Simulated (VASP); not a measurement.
## Li: single point with r2SCAN

Crystal: Li.

```xyz
1
Lattice="3.0391 0.0000 0.0000 -1.0130 2.8653 0.0000 -1.0130 -1.4327 2.4814" Properties=species:S:1:pos:R:3 pbc="T T T"
Li    0.0000    0.0000    0.0000
```

```json
{
  "Program": "VASP 6.6.1",
  "Task": "single point",
  "Functional": "r2SCAN",
  "Potentials or basis": "VASP PAW PBE potentials, release 64 (Li_sv)",
  "Cutoff": "830 eV",
  "k mesh": "7 × 7 × 7",
  "Occupations": "fermi-dirac, width 0.1 eV",
  "Spin": "no spin polarisation",
  "Dipole correction": "no",
  "Further INCAR settings": "ALGO = Normal; EDIFF = 1e-06; NBANDS = 8"
}
```

The pressure is -0.4 GPa and the band gap on the k mesh is zero (an odd number of electrons rules out a gap without spin polarisation).

Levels at points of the mesh, in eV from the Fermi level:
| k point | band 1 | band 2 | band 3 | band 4 | band 5 | band 6 |
| --- | --- | --- | --- | --- | --- | --- |
| (0.00, 0.00, 0.00) | -48.24 | -3.78 | 15.61 | 15.61 | 15.61 | 19.72 |

Run time: 29 s on 1 thread of Intel Xeon 8481C (shared host), peak memory 0.16 GiB.

Caveat: the k points lie up to 0.36 Å⁻¹ apart, too coarse for converged energies and pressures of a metal; the PAW data sets were made with another functional, which shifts forces and pressure a little.
